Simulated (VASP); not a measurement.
# WSe2 in VASP: further runs

Runs on WSe2. Level: PBE+D3(BJ). Tasks: single point.

Program: VASP 6.6.1. These are calculated values, not measurements. Logs are shortened: lines on timing, memory, paths and dates and some standing lists are left out, and cuts for length are marked.

## Step 1: The cell of the first run

The cell holds a slab with vacuum, 3 atoms: a = 3.157 Å, b = 3.157 Å, c = 32.000 Å, α = 90.00°, β = 90.00°, γ = 120.00°.

## Step 2: Single point, PBE+D3(BJ)

INCAR

```
PREC     = Accurate       # precision mode
ENCUT    = 400            # plane-wave cutoff, eV
EDIFF    = 1E-6           # SCF threshold, eV
ISMEAR   = 0              # smearing method
SIGMA    = 0.1            # smearing width, eV
LREAL    = False          # projectors in reciprocal space
LASPH    = True           # aspherical terms in the spheres
NELM     = 120            # most SCF steps
ALGO     = Normal         # electronic algorithm
ISIF     = 2              # what is computed and relaxed
LWAVE    = False          # write WAVECAR
LCHARG   = False          # write CHGCAR
LDIPOL   = True         
IDIPOL   = 3            
DIPOL    = 0.5 0.5 0.500
GGA      = PE             # functional
IVDW     = 12             # dispersion correction
NBANDS   = 20             # bands
GGA_COMPAT= False        
NELMDL   = -8
```

KPOINTS

```
regular mesh
0
Gamma
  15 15 1
```

POSCAR

```
WSe2
1.0
    3.1570000000      0.0000000000      0.0000000000
   -1.5785000000      2.7340421997      0.0000000000
    0.0000000000      0.0000000000     32.0000000000
W Se
1 2
Direct
    0.0000000000      0.0000000000      0.5000000000
    0.3333333333      0.6666666667      0.5524687500
    0.6666666667      0.3333333333      0.4475312500
```

Potentials or basis: VASP PAW PBE potentials, release 64 (W_sv, Se).

Command:

```
cat potpaw_PBE.64/W_sv/POTCAR potpaw_PBE.64/Se/POTCAR > POTCAR
mpirun -np 1 vasp_std > vasp.out
```

OUTCAR:

```text
PREC = Accurate
   ENCUT = 400
   EDIFF = 1E-6
   ISMEAR = 0
   LREAL = False
   LASPH = True
   NELM = 120
   ISIF = 2
   GGA = PE
   IVDW = 12
   NELMDL = -8
 IVDW          = 12

 ion  position               nearest neighbor table
   1  0.000  0.000  0.500-   2 2.48   3 2.48   2 2.48   3 2.48   3 2.48   2 2.48
   2  0.333  0.667  0.552-   1 2.48   1 2.48   1 2.48
   3  0.667  0.333  0.448-   1 2.48   1 2.48   1 2.48

  LATTYP: Found a hexagonal cell.
 ALAT       =     3.1570000000
 C/A-ratio  =    10.1362052582

  Lattice vectors:

 A1 = (   3.1570000000,   0.0000000000,   0.0000000000)
 A2 = (  -1.5785000000,   2.7340421997,   0.0000000000)
 A3 = (   0.0000000000,   0.0000000000,  32.0000000000)

Analysis of symmetry for initial positions (statically):
=====================================================================
 Subroutine PRICEL returns:
 Original cell was already a primitive cell.

 Routine SETGRP: Setting up the symmetry group for a
 hexagonal supercell.

 Subroutine GETGRP returns: Found 12 space group operations
 (whereof 12 operations were pure point group operations)
 out of a pool of 24 trial point group operations.

The static configuration has the point symmetry D_3d.

Analysis of symmetry for dynamics (positions and initial velocities):
=====================================================================
 Subroutine PRICEL returns:
 Original cell was already a primitive cell.

 Routine SETGRP: Setting up the symmetry group for a
 hexagonal supercell.

 Subroutine GETGRP returns: Found 12 space group operations
 (whereof 12 operations were pure point group operations)
 out of a pool of 24 trial point group operations.

The dynamic configuration has the point symmetry D_3d.

 Subroutine INISYM returns: Found 12 space group operations
 (whereof 12 operations are pure point group operations),
 and found     1 'primitive' translations

----------------------------------------------------------------------------------------

                                     Primitive cell

  volume of cell :     276.2039

  direct lattice vectors                    reciprocal lattice vectors
     3.157000000  0.000000000  0.000000000     0.316756414  0.182879401  0.000000000
    -1.578500000  2.734042200  0.000000000     0.000000000  0.365758802  0.000000000
     0.000000000  0.000000000 32.000000000     0.000000000  0.000000000  0.031250000

  length of vectors
     3.157000000  3.157000000 32.000000000     0.365758802  0.365758802  0.031250000

  position of ions in fractional coordinates (direct lattice)
[... 87 lines left out ...]
   ISIF   =      2    stress and relaxation
   ISYM   =      2    0-nonsym 1-usesym 2-fastsym
   POTIM  = 0.5000    time-step for ionic-motion
   TEBEG  =    0.0;   TEEND  =   0.0 temperature during run
   PSTRESS=    0.0 pullay stress
   NELECT =      26.0000    total number of electrons
   NUPDOWN=      -1.0000    fix difference up-down
   EMIN   =  10.00;   EMAX   =-10.00  energy-range for DOS
   EFERMI =   0.00;   METHOD = LEGACY
   ISMEAR =     0;   SIGMA  =   0.10  broadening in eV -4-tet -1-fermi 0-gaus
   EFERMI_NEDOS =   21; number of points for ismear=-14 and -15
   IALGO  =     38    algorithm
   IMIX   =      4    mixing-type and parameters
     AMIX     =   0.40;   BMIX     =  1.00
     AMIX_MAG =   1.60;   BMIX_MAG =  1.00
  volume/ion in A,a.u.               =      92.07       621.31
  Fermi-wavevector in a.u.,A,eV,Ry     =   0.744714  1.407305  7.545771  0.554599
  Thomas-Fermi vector in A             =   1.840130
   LORBIT       =      0    0 simple, 1 ext, 2 COOP (PROOUT), +10 PAW based schemes
   GGA     = PE    functional components
   LHFCALC =     F    Hartree Fock is set to
   AEXX    =    0.0000 exact exchange contribution
   IVDW    =    12    specifies the selected vdW correction
   LEPSILON=     F    determine dielectric tensor
   LRPA    =     F    only Hartree local field effects (RPA)
 non-spin polarized calculation
 Gauss-broadening in eV      SIGMA  =   0.10
  energy-cutoff  :      400.00
  volume of cell :      276.20
 maximum number of plane-waves:      5051
 NGX is ok and might be reduce to    24
   NGX = 11   NGY = 11   NGZ =105

 number of electron      25.9999995 magnetization

 dipolmoment           0.000000      0.000000     -0.000000 electrons x Angstroem

 Free energy of the ion-electron system (eV)
  ---------------------------------------------------
  ext. energy  EPLUGINS =         0.00000000
  ---------------------------------------------------
  free energy    TOTEN  =       -20.52776241 eV

  energy without entropy =      -20.52361164  energy(sigma->0) =      -20.52568703

 E-fermi :  -1.8364     XC(G=0):  -2.6377

 val. band max:       -1.8636410720   @ k =   0.2667   0.2667   0.0000
 cond. band min:      -1.7006950880   @ k =   0.2000   0.1333   0.0000
 fundamental gap:      0.1629459841
 Fermi energy:        -1.8364044534

 k-point     1 :       0.0000    0.0000    0.0000
  band No.  band energies     occupation
      1     -76.5182      2.00000
      2     -40.8208      2.00000
      3     -40.6706      2.00000
      4     -40.6706      2.00000
      5     -18.0585      2.00000
      6     -16.7413      2.00000
[... 541 lines left out ...]
     19       4.3248      0.00000
     20       6.2097      0.00000

 [... further k-points ...]

------------------------ aborting loop because EDIFF is reached ----------------------------------------

 vacuum level on the upper side and lower side of the slab       (xc-potential included)        -0.006        -0.006

 Edisp (eV)   -1.10126

 E8    (eV) :    -0.5235

  FORCE on cell =-STRESS in cart. coord.  units (eV):
  Direction    XX          YY          ZZ          XY          YZ          ZX
  --------------------------------------------------------------------------------------
  -------------------------------------------------------------------------------------
  Total       4.74394     4.74394     6.11289     0.00000     0.00000     0.00000
  in kB      27.51818    27.51818    35.45909     0.00000     0.00000     0.00000
  external pressure =       30.17 kB  Pullay stress =        0.00 kB

 VOLUME and BASIS-vectors are now :
 -----------------------------------------------------------------------------
  energy-cutoff  :      400.00
  volume of cell :      276.20
      direct lattice vectors                 reciprocal lattice vectors
     3.157000000  0.000000000  0.000000000     0.316756414  0.182879401  0.000000000
    -1.578500000  2.734042200  0.000000000     0.000000000  0.365758802  0.000000000
     0.000000000  0.000000000 32.000000000     0.000000000  0.000000000  0.031250000

 POSITION                                       TOTAL-FORCE (eV/Angst)
 -----------------------------------------------------------------------------------
      0.00000      0.00000     16.00000         0.000000      0.000000      0.000000
     -0.00000      1.82269     17.67900        -0.000000     -0.000000      1.828586
      1.57850      0.91135     14.32100        -0.000000      0.000000     -1.828586
 -----------------------------------------------------------------------------------
    total drift:                                0.000000      0.000000     -0.000000

  FREE ENERGIE OF THE ION-ELECTRON SYSTEM (eV)
  ---------------------------------------------------
  free  energy   TOTEN  =       -21.6290217835 eV

  energy  without entropy=      -21.6248710098  energy(sigma->0) =      -21.62694640

 vacuum level on the upper side and lower side of the slab         2.429         2.429
```

stdout:

```text
POSCAR found type information on POSCAR W Se
 POSCAR found :  2 types and       3 ions
 scaLAPACK will be used
 LDA part: xc-table for (Slater+PW92), standard interpolation
 POSCAR, INCAR and KPOINTS ok, starting setup
 FFT: planning ... GRIDC
 FFT: planning ... GRID_SOFT
 FFT: planning ... GRID
 WAVECAR not read
 entering main loop
```

Wall time 3.7 min (1 thread of Intel Xeon 8481C, shared host); peak memory 0.38 GiB.

Results:

- Free energy: -21.6290 eV
- Largest force: 1.829 eV/Å
- Band gap on the k mesh: zero (bands 13 and 14 overlap by 0.47 eV)
- Dispersion energy per atom: -0.367 eV

Forces on the atoms (eV/Å):
```
W    0.000  0.000  0.000
Se   0.000  0.000  1.829
Se   0.000  0.000 -1.829
```

Caveat: spin-orbit coupling is left out, which moves the levels of the heavy elements.

## Step 3: Single point, PBE+D3(BJ)

This run uses another cell than the first one.

INCAR

```
SYSTEM = WSe2
PREC = Accurate ; ENCUT = 400
EDIFF = 1E-6 ; ISMEAR = 0
SIGMA = 0.1 ; LREAL = .FALSE.
LASPH = .TRUE. ; NELM = 120
ALGO = Normal ; ISIF = 2
LWAVE = .FALSE. ; LCHARG = .TRUE.
LDIPOL = .TRUE. ; IDIPOL = 3
DIPOL = 0.5 0.5 0.500 ; GGA = PE
IVDW = 12 ; LELF = .TRUE.
LVHAR = .TRUE. ; LVACPOTAV = .TRUE.
NBANDS = 20 ; GGA_COMPAT = .FALSE.
NELMDL = -8
```

KPOINTS

```
Automatic mesh
0
G
  15 15 1
  0 0 0
```

POSCAR

```
WSe2
1.0
    3.2870000000      0.0000000000      0.0000000000
   -1.6435000000      2.8466255022      0.0000000000
    0.0000000000      0.0000000000     32.0000000000
W Se
1 2
Direct
    0.0000000000      0.0000000000      0.5000000000
    0.3333333333      0.6666666667      0.5543437500
    0.6666666667      0.3333333333      0.4456562500
```

Potentials or basis: VASP PAW PBE potentials, release 64 (W_sv, Se).

Command:

```
cat potpaw_PBE.64/W_sv/POTCAR potpaw_PBE.64/Se/POTCAR > POTCAR
mpirun -np 1 vasp_std > vasp.out
```

Wall time 3.1 min (1 thread of Intel Xeon 8481C, shared host); peak memory 0.39 GiB.

It converged, with:

* Free energy: -21.8491 eV
* Largest force: 0.260 eV/Å
* Band gap on the k mesh: zero (bands 13 and 14 overlap by 0.45 eV)
* Dispersion energy per atom: -0.334 eV

Forces on the atoms (eV/Å):
```
W    0.000  0.000  0.000
Se   0.000  0.000 -0.260
Se   0.000  0.000  0.260
```

Levels at points of the mesh, in eV from the Fermi level:
```csv
k point,band 9,band 10,band 11,band 12,band 13,band 14,band 15,band 16,band 17,band 18
"(0.00, 0.00, 0.00)",-3.23,-3.23,-1.34,-0.63,-0.63,0.27,0.27,3.35,3.35,3.54
```

Caveat: spin-orbit coupling is left out, which moves the levels of the heavy elements.

## Step 4: Single point, PBE+D3(BJ)

This run uses another cell than the first one.

INCAR

```
SYSTEM = WSe2
PREC = Accurate
ENCUT = 400
EDIFF = 1E-6
ISMEAR = 0
SIGMA = 0.1
LREAL = .False.
LASPH = .True.
NELM = 120
ALGO = Normal
ISIF = 2
LWAVE = .False.
LCHARG = .True.
LDIPOL = .True.
IDIPOL = 3
DIPOL = 0.5 0.5 0.500
GGA = PE
IVDW = 12
LELF = .True.
LVHAR = .True.
LVACPOTAV = .True.
NBANDS = 20
GGA_COMPAT = .False.
NELMDL = -8
```

KPOINTS

```
regular mesh
0
Gamma
  15 15 1
  0 0 0
```

POSCAR

```
WSe2
1.0
    3.2870000000      0.0000000000      0.0000000000
   -1.6435000000      2.8466255022      0.0000000000
    0.0000000000      0.0000000000     32.0000000000
W Se
1 2
Direct
    0.0000000000      0.0000000000      0.5000000000
    0.3333333333      0.6666666667      0.5534062500
    0.6666666667      0.3333333333      0.4465937500
```

Command:

```
cat potpaw_PBE.64/W_sv/POTCAR potpaw_PBE.64/Se/POTCAR > POTCAR
mpirun -np 1 vasp_std > vasp.out
```

It took 3.7 min on 1 thread of Intel Xeon (Emerald Rapids), shared host; peak memory 0.39 GiB.

Results (log left out):

```
Free energy                : -21.8518 eV
Largest force              : 0.175 eV/Å
Band gap on the k mesh     : zero (bands 13 and 14 overlap by 0.47 eV)
Dispersion energy per atom : -0.336 eV
```

Forces in eV/Å, atoms in the order of the input:
```
W    0.000  0.000  0.000
Se   0.000  0.000  0.175
Se   0.000  0.000 -0.175
```

Levels at points of the mesh, in eV from the Fermi level:
```tsv
k point	band 9	band 10	band 11	band 12	band 13	band 14	band 15	band 16	band 17	band 18
(0.00, 0.00, 0.00)	-3.44	-3.33	-1.31	-0.73	-0.73	0.16	0.16	3.41	3.41	3.54
```

Caveat: spin-orbit coupling is left out, which moves the levels of the heavy elements.

[end of part 1 of 2]

The gap in the log of VASP goes by the Fermi energy; the results here count the filled bands.